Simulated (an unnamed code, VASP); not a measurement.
## One calculation of Li3TaH8, two programs

```
CELL_PARAMETERS angstrom
6.20657 0.00000 0.00000
-3.10328 5.37504 0.00000
0.00000 0.00000 2.73367
ATOMIC_POSITIONS crystal
Li 0.50000 0.50000 0.00000
Li 0.50000 0.00000 0.00000
Li 0.00000 0.50000 0.00000
Ta 0.00000 0.00000 0.00000
H 0.72668 0.86334 0.50000
H 0.66667 0.33333 0.50000
H 0.13666 0.86334 0.50000
H 0.13666 0.27332 0.50000
H 0.86334 0.72668 0.50000
H 0.86334 0.13666 0.50000
H 0.33333 0.66667 0.50000
H 0.27332 0.13666 0.50000
```

Alike in both runs: functional PBE; k mesh 9 × 9 × 14; occupations gaussian, width 0.01 eV; no spin polarisation.

The unnamed code relaxed the structure, and its values are those at the end. VASP's run is a single point on that final structure, the one shown.

|  | VASP | unnamed code |
| --- | --- | --- |
| version | VASP 6.6.1 | unnamed code |
| potentials or method | VASP PAW PBE potentials, release 64 (Li_sv, Ta_pv, H) | scalar-relativistic, plane waves, PAW |
| plane-wave cutoff (eV) | 520 | 420 |
| valence electrons in the cell | 28 | 30 |

|  | VASP | unnamed code | unnamed code less VASP |
| --- | --- | --- | --- |
| gap on the k mesh at the Fermi level (eV) | 0.02 | 0.02 | +0.001 |
| least direct gap on the mesh (eV) | 0.09 | 0.09 | +0.001 |
| rms of the force components (eV/Å) | 0.007 | 0.001 | -0.0056 |

VASP's potentials hold 28 valence electrons a cell and the unnamed code's 30, so a difference there can come from the potentials and not from the codes.

Spin-orbit coupling is off throughout. Noted on VASP's run: the cutoff is under 1.25 times that of the potentials, so the pressure is a little rough.

How long it took:

- unnamed code: 34 s of wall time on 1 thread of an AMD EPYC 9R45 (Zen 5), started by `dft run input.yaml --threads 1 --pin off --max-ram 2048MiB --backend cpu --events-out ev --progress --plain --runs-dir out`.

Each run was timed once on a shared host, so it is rough. The unnamed code's time covers its whole relaxation, of 6 steps. The unnamed code was a development build.
